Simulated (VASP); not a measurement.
# BP (n.b) in VASP: single point with PBE

Aim: the single point of BP (n.b) with PBE.

Everything below comes from runs of VASP 6.6.1. Logs are shortened: lines on timing, memory, paths and dates and some standing lists are left out, and cuts for length are marked.

### Step 1. The cell of the first run

The cell holds a slab with vacuum, 8 atoms: a = 6.419 Å, b = 6.419 Å, c = 21.560 Å, α = 90.00°, β = 90.00°, γ = 120.00°.

### Step 2. Single point, PBE

File INCAR:

```
  PREC = Accurate
  ENCUT = 420
  EDIFF = 1E-6
  ISMEAR = 0
  SIGMA = 0.04
  LREAL = False
  LASPH = True
  NELM = 120
  ALGO = Normal
  ISIF = 2
  LWAVE = False
  LCHARG = False
  LDIPOL = True
  IDIPOL = 3
  DIPOL = 0.5 0.5 0.672
  GGA = PE
  NBANDS = 26
  GGA_COMPAT = False
  NELMDL = -8
```

File KPOINTS:

```
Automatic mesh
0
Gamma
  6 6 1
```

File POSCAR:

```
BP
1.0
    0.0000000000      6.4191890368      0.0000000000
   -5.5591807776     -3.2095945184      0.0000000000
    0.0000000000      0.0000000000     21.5600000000
B P
4 4
Direct
    0.1666666667      0.3333333333      0.6720810530
    0.1666757102      0.8333423690      0.6720838089
    0.6666727605      0.3333364468      0.6721094581
    0.6666754700      0.8333332461      0.6720820155
    0.3333418946      0.1666761789      0.6720308071
    0.3333393560      0.6666697270      0.6720022827
    0.8333327677      0.1666657676      0.6720302388
    0.8333432427      0.6666671376      0.6720310247
```

Potentials or basis: VASP PAW PBE potentials, release 64 (B, P).

Command:

```console
$ cat potpaw_PBE.64/B/POTCAR potpaw_PBE.64/P/POTCAR > POTCAR
$ mpirun -np 1 vasp_std > vasp.out
```

OUTCAR:

```text
PREC = Accurate
   ENCUT = 420
   EDIFF = 1E-6
   ISMEAR = 0
   LREAL = False
   LASPH = True
   NELM = 120
   ISIF = 2
   GGA = PE
   NELMDL = -8

 ion  position               nearest neighbor table
   1  0.167  0.333  0.672-   5 1.85   7 1.85   6 1.85
   2  0.167  0.833  0.672-   8 1.85   5 1.85   6 1.85
   3  0.667  0.333  0.672-   7 1.85   8 1.85   5 1.85
   4  0.667  0.833  0.672-   7 1.85   8 1.85   6 1.85
   5  0.333  0.167  0.672-   3 1.85   1 1.85   2 1.85
   6  0.333  0.667  0.672-   4 1.85   2 1.85   1 1.85
   7  0.833  0.167  0.672-   3 1.85   4 1.85   1 1.85
   8  0.833  0.667  0.672-   3 1.85   2 1.85   4 1.85

  LATTYP: Found a hexagonal cell.
 ALAT       =     6.4191890368
 C/A-ratio  =     3.3586797143

  Lattice vectors:

 A1 = (   0.0000000000,   6.4191890368,   0.0000000000)
 A2 = (  -5.5591807776,  -3.2095945184,   0.0000000000)
 A3 = (   0.0000000000,   0.0000000000,  21.5600000000)

Analysis of symmetry for initial positions (statically):
=====================================================================
 Subroutine PRICEL returns:
 Original cell was already a primitive cell.

 Routine SETGRP: Setting up the symmetry group for a
 hexagonal supercell.

 Subroutine GETGRP returns: Found  3 space group operations
 (whereof  3 operations were pure point group operations)
 out of a pool of 24 trial point group operations.

The static configuration has the point symmetry C_3 .

Analysis of symmetry for dynamics (positions and initial velocities):
=====================================================================
 Subroutine PRICEL returns:
 Original cell was already a primitive cell.

 Routine SETGRP: Setting up the symmetry group for a
 hexagonal supercell.

 Subroutine GETGRP returns: Found  3 space group operations
 (whereof  3 operations were pure point group operations)
 out of a pool of 24 trial point group operations.

The dynamic configuration has the point symmetry C_3 .

 Subroutine INISYM returns: Found  3 space group operations
 (whereof  3 operations are pure point group operations),
 and found     1 'primitive' translations

----------------------------------------------------------------------------------------

                                     Primitive cell

  volume of cell :     769.3779

  direct lattice vectors                    reciprocal lattice vectors
     0.000000000  6.419189037  0.000000000    -0.089941310  0.155782918  0.000000000
    -5.559180778 -3.209594518  0.000000000    -0.179882619  0.000000000  0.000000000
     0.000000000  0.000000000 21.560000000     0.000000000  0.000000000  0.046382189

  length of vectors
     6.419189037  6.419189037 21.560000000     0.179882619  0.179882619  0.046382189

  position of ions in fractional coordinates (direct lattice)
     0.166666667  0.333333333  0.672081053
     0.166675710  0.833342369  0.672083809
     0.666672760  0.333336447  0.672109458
     0.666675470  0.833333246  0.672082016
     0.333341895  0.166676179  0.672030807
     0.333339356  0.666669727  0.672002283
     0.833332768  0.166665768  0.672030239
     0.833343243  0.666667138  0.672031025

  ion indices of the primitive-cell ions
   primitive index   ion index
                 1           1
                 2           2
                 3           3
                 4           4
                 5           5
                 6           6
                 7           7
                 8           8

----------------------------------------------------------------------------------------

 KPOINTS: Automatic mesh

Automatic generation of k-mesh.
 Grid dimensions read from file:
 generate k-points for:    6    6    1

 Generating k-lattice:

  Cartesian coordinates                     Fractional coordinates (reciprocal lattice)
    -0.014990218  0.025963820  0.000000000     0.166666667 -0.000000000  0.000000000
    -0.029980437  0.000000000  0.000000000     0.000000000  0.166666667  0.000000000
     0.000000000  0.000000000  0.046382189     0.000000000  0.000000000  1.000000000

  Length of vectors
     0.029980437  0.029980437  0.046382189

  Shift w.r.t. Gamma in fractional coordinates (k-lattice)
     0.000000000  0.000000000  0.000000000

 Subroutine IBZKPT returns following result:
 ===========================================

 Found      8 irreducible k-points:

 Following reciprocal coordinates:
            Coordinates               Weight
  0.000000  0.000000  0.000000      1.000000
  0.166667  0.000000  0.000000      6.000000
  0.333333  0.000000  0.000000      6.000000
  0.500000  0.000000  0.000000      3.000000
  0.166667  0.166667  0.000000      6.000000
  0.333333  0.166667  0.000000      6.000000
 -0.333333  0.500000  0.000000      6.000000
  0.333333  0.333333  0.000000      2.000000
   k-points           NKPTS =      8   k-points in BZ     NKDIM =      8   number of bands    NBANDS=     26
   number of dos      NEDOS =    301   number of ions     NIONS =      8
   total plane-waves  NPLWV = 331776
   dimension x,y,z NGX =    48 NGY =   48 NGZ =  144
   dimension x,y,z NGXF=    96 NGYF=   96 NGZF=  288
   ions per type =               4   4
   NGX,Y,Z   is equivalent  to a cutoff of  12.43, 12.43, 11.10 a.u.
   NGXF,Y,Z  is equivalent  to a cutoff of  24.86, 24.86, 22.21 a.u.
 SYSTEM =  unknown system
   PREC   = accura    normal or accurate (medium, high low for compatibility)
   ISTART =      0    job   : 0-new  1-cont  2-samecut
   ICHARG =      2    charge: 1-file 2-atom 10-const
   ISPIN  =      1    spin polarized calculation?
   LNONCOLLINEAR =      F non collinear calculations
   LSORBIT =      F    spin-orbit coupling
   LASPH  =      T    aspherical Exc in radial PAW
   ENCUT  =  420.0 eV  30.87 Ry    5.56 a.u.  10.73 10.73 36.03*2*pi/ulx,y,z
   NELM   =    120;   NELMIN=  2; NELMDL= -8     # of ELM steps
   EDIFF  = 0.1E-05   stopping-criterion for ELM
   LREAL  =      F    real-space projection
   EDIFFG = 0.1E-04   stopping-criterion for IOM
   NSW    =      0    number of steps for IOM
   IBRION =     -1    ionic relax: 0-MD 1-quasi-New 2-CG
   NFREE  =      0    steps in history (QN), initial steepest desc. (CG)
   ISIF   =      2    stress and relaxation
   ISYM   =      2    0-nonsym 1-usesym 2-fastsym
   POTIM  = 0.5000    time-step for ionic-motion
   TEBEG  =    0.0;   TEEND  =   0.0 temperature during run
   PSTRESS=    0.0 pullay stress
   NELECT =      32.0000    total number of electrons
   NUPDOWN=      -1.0000    fix difference up-down
   EMIN   =  10.00;   EMAX   =-10.00  energy-range for DOS
   EFERMI =   0.00;   METHOD = LEGACY
   ISMEAR =     0;   SIGMA  =   0.04  broadening in eV -4-tet -1-fermi 0-gaus
   EFERMI_NEDOS =   21; number of points for ismear=-14 and -15
   IALGO  =     38    algorithm
   IMIX   =      4    mixing-type and parameters
     AMIX     =   0.40;   BMIX     =  1.00
     AMIX_MAG =   1.60;   BMIX_MAG =  1.00
  volume/ion in A,a.u.               =      96.17       649.00
  Fermi-wavevector in a.u.,A,eV,Ry     =   0.567211  1.071874  4.377385  0.321729
  Thomas-Fermi vector in A             =   1.605929
   LORBIT       =      0    0 simple, 1 ext, 2 COOP (PROOUT), +10 PAW based schemes
   GGA     = PE    functional components
   LHFCALC =     F    Hartree Fock is set to
   AEXX    =    0.0000 exact exchange contribution
   IVDW    =     0    specifies the selected vdW correction
   LEPSILON=     F    determine dielectric tensor
   LRPA    =     F    only Hartree local field effects (RPA)
 non-spin polarized calculation
 Gauss-broadening in eV      SIGMA  =   0.04
  energy-cutoff  :      420.00
  volume of cell :      769.38
 maximum number of plane-waves:     15061
 NGX is ok and might be reduce to    48
   NGX = 21   NGY = 21   NGZ = 73

 dipolmoment           0.000000      0.000000     -0.000002 electrons x Angstroem

 number of electron      31.9999997 magnetization

 dipolmoment           0.000000      0.000000      0.000115 electrons x Angstroem

 Free energy of the ion-electron system (eV)
  ---------------------------------------------------
  ext. energy  EPLUGINS =         0.00000000
  ---------------------------------------------------
  free energy    TOTEN  =       -48.68432894 eV

  energy without entropy =      -48.68432894  energy(sigma->0) =      -48.68432894

 E-fermi :  -3.4541     XC(G=0):  -1.9949

 val. band max:       -3.6332984275   @ k =   0.3333   0.3333   0.0000
 cond. band min:      -2.7293286867   @ k =   0.3333   0.3333   0.0000
 fundamental gap:      0.9039697408
 Fermi energy:        -3.4541044560

 k-point     1 :       0.0000    0.0000    0.0000
  band No.  band energies     occupation
      1     -17.3201      2.00000
      2     -14.5256      2.00000
      3     -14.5256      2.00000
      4     -14.5255      2.00000
      5     -11.9504      2.00000
      6     -11.9503      2.00000
[... 18 lines left out ...]
     25       1.0449      0.00000
     26       1.2687      0.00000

 k-point     2 :       0.1667    0.0000    0.0000
  band No.  band energies     occupation
      1     -17.2143      2.00000
      2     -14.9543      2.00000
      3     -14.5852      2.00000
      4     -14.5851      2.00000
      5     -11.7290      2.00000
      6     -11.7289      2.00000
[... 18 lines left out ...]
     25       1.4010      0.00000
[... 144 lines left out ...]
     25       2.1060      0.00000
     26       2.2327      0.00000

 k-point     8 :       0.3333    0.3333    0.0000
  band No.  band energies     occupation
      1     -16.0868      2.00000
      2     -16.0867      2.00000
      3     -16.0867      2.00000
      4     -13.8826      2.00000
      5     -11.5346      2.00000
      6      -9.8932      2.00000
[... 18 lines left out ...]
     25       1.7780      0.00000
     26       1.7780      0.00000

------------------------ aborting loop because EDIFF is reached ----------------------------------------

 vacuum level on the upper side and lower side of the slab       (xc-potential included)        -0.089        -0.085

  FORCE on cell =-STRESS in cart. coord.  units (eV):
  Direction    XX          YY          ZZ          XY          YZ          ZX
  --------------------------------------------------------------------------------------
  -------------------------------------------------------------------------------------
  Total        0.3847424      0.3847424     -0.0174978      0.0000000     -0.0000000     -0.0000000
  in kB        0.8012000      0.8012000     -0.0364379      0.0000001     -0.0000000     -0.0000000
  external PRESSURE =       0.5219873 kB  Pullay stress =       0.0000000 kB

 VOLUME and BASIS-vectors are now :
 -----------------------------------------------------------------------------
  energy-cutoff  :      420.00
  volume of cell :      769.38
      direct lattice vectors                 reciprocal lattice vectors
     0.000000000  6.419189037  0.000000000    -0.089941310  0.155782918  0.000000000
    -5.559180778 -3.209594518  0.000000000    -0.179882619  0.000000000  0.000000000
     0.000000000  0.000000000 21.560000000     0.000000000  0.000000000  0.046382189

 POSITION                                       TOTAL-FORCE (eV/Angst)
 -----------------------------------------------------------------------------------
     -1.85306      0.00000     14.49007        -0.000495      0.000000     -0.003145
     -4.63270     -1.60477     14.49013         0.000248      0.000429     -0.003145
     -1.85308      3.20962     14.49068         0.000000     -0.000000     -0.005466
     -4.63265      1.60485     14.49009         0.000248     -0.000429     -0.003145
     -0.92658      1.60482     14.48898         0.000477     -0.000248      0.003526
     -3.70614      0.00003     14.48837        -0.000000      0.000000      0.004323
     -0.92653      4.81439     14.48897        -0.000024      0.000537      0.003526
     -3.70612      3.20966     14.48899        -0.000453     -0.000289      0.003526
 -----------------------------------------------------------------------------------
    total drift:                                0.014325     -0.024390      0.000201

  FREE ENERGIE OF THE ION-ELECTRON SYSTEM (eV)
  ---------------------------------------------------
  free  energy   TOTEN  =       -48.6843289418 eV

  energy  without entropy=      -48.6843289418  energy(sigma->0) =      -48.68432894

 vacuum level on the upper side and lower side of the slab         1.402         1.405
```

Wall time 8.6 min (1 thread of Intel Xeon 8259CL, shared host); peak memory 0.7 GiB.

Results:

```yaml
Free_energy: -48.6843 eV
Largest_force: 0.005 eV/Å
Band_gap_on_the_k_mesh: 0.90 eV
```

Forces in eV/Å, atoms in the order of the input:
```
B    0.000  0.000 -0.003
B    0.000  0.000 -0.003
B    0.000  0.000 -0.005
B    0.000  0.000 -0.003
P    0.000  0.000  0.004
P    0.000  0.000  0.004
P    0.000  0.001  0.004
P    0.000  0.000  0.004
```
